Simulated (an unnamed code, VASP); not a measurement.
# Sn: VASP beside the unnamed code

The input INCAR:

```
  PREC = Accurate
  ENCUT = 520
  EDIFF = 1E-7
  ISMEAR = 1
  SIGMA = 0.03
  LREAL = False
  LASPH = True
  NELM = 100
  ALGO = Normal
  ISIF = 2
  LWAVE = False
  LCHARG = True
  GGA = PE
  LELF = True
  LVHAR = True
  NBANDS = 21
```

Contents of KPOINTS:

```
Automatic mesh
0
Gamma
  11 11 8
```

Contents of POSCAR:

```
Sn
1.0
   -2.9773321013      2.9790067394      1.6030901642
    2.9790067394     -2.9773321013      1.6030901642
    2.9770686044      2.9770686044     -1.6000204610
Sn
2
Direct
    0.0000231878      0.9999768122      0.0000000000
    0.7499768122      0.2500231878      0.5000000000
```

Input for the unnamed code:

```yaml
crystal:
  lattice:
    - [-2.9773321013, 2.9790067394, 1.6030901642]
    - [2.9790067394, -2.9773321013, 1.6030901642]
    - [2.9770686044, 2.9770686044, -1.600020461]
  atoms:
    - { symbol: Sn, position: [2.31878e-05, 0.9999768122, 0.0] }
    - { symbol: Sn, position: [0.7499768122, 0.2500231878, 0.5] }
hamiltonian:
  xc: pbe
  pseudopotentials:
    kind: paw
    paw:
      Sn: "pseudopotentials/Sn.paw"
basis:
  ecutwfc: 420
  fft_grid_basis: typed
kpoints:
  mp_grid: { grid: [11, 11, 8], shift: [0, 0, 0] }
magnetization:
  spin_polarized: false
scf:
  occupations: { method: cold, width: 0.03 }
  lower_state_search: "off"
output:
  stress: true
```

Alike in both runs: task single point; functional PBE; k mesh 11 × 11 × 8; no spin polarisation.

```csv
,VASP,unnamed code
version,VASP 6.6.1,unnamed code
potentials or method,"VASP PAW PBE potentials, release 64 (Sn_d)","plane waves (420 eV) with PAW, scalar-relativistic"
plane-wave cutoff (eV),520,420
occupations,"methfessel-paxton of order 1, width 0.03 eV","cold, width 0.03 eV"
valence electrons in the cell,28,28
```

|  | VASP | unnamed code | unnamed code less VASP |
| --- | --- | --- | --- |
| pressure (GPa) | -0.1 | 0.0 | +0.06 |
| traceless stress, the component that is largest in VASP (GPa) | -0.13 | -0.14 | -0.013 |

Cost of the runs:

- unnamed code: 15 s of wall time on 1 thread of an Intel Xeon Platinum 8259CL (Skylake/Cascade Lake), started by `dft run input.yaml --threads 1 --pin off --max-ram 3584MiB --backend cpu --events-out ev --progress --plain --runs-dir out`.

Each run was timed once on a shared host, so it is rough. A time includes anything else that the run computed. The unnamed code was a development build.
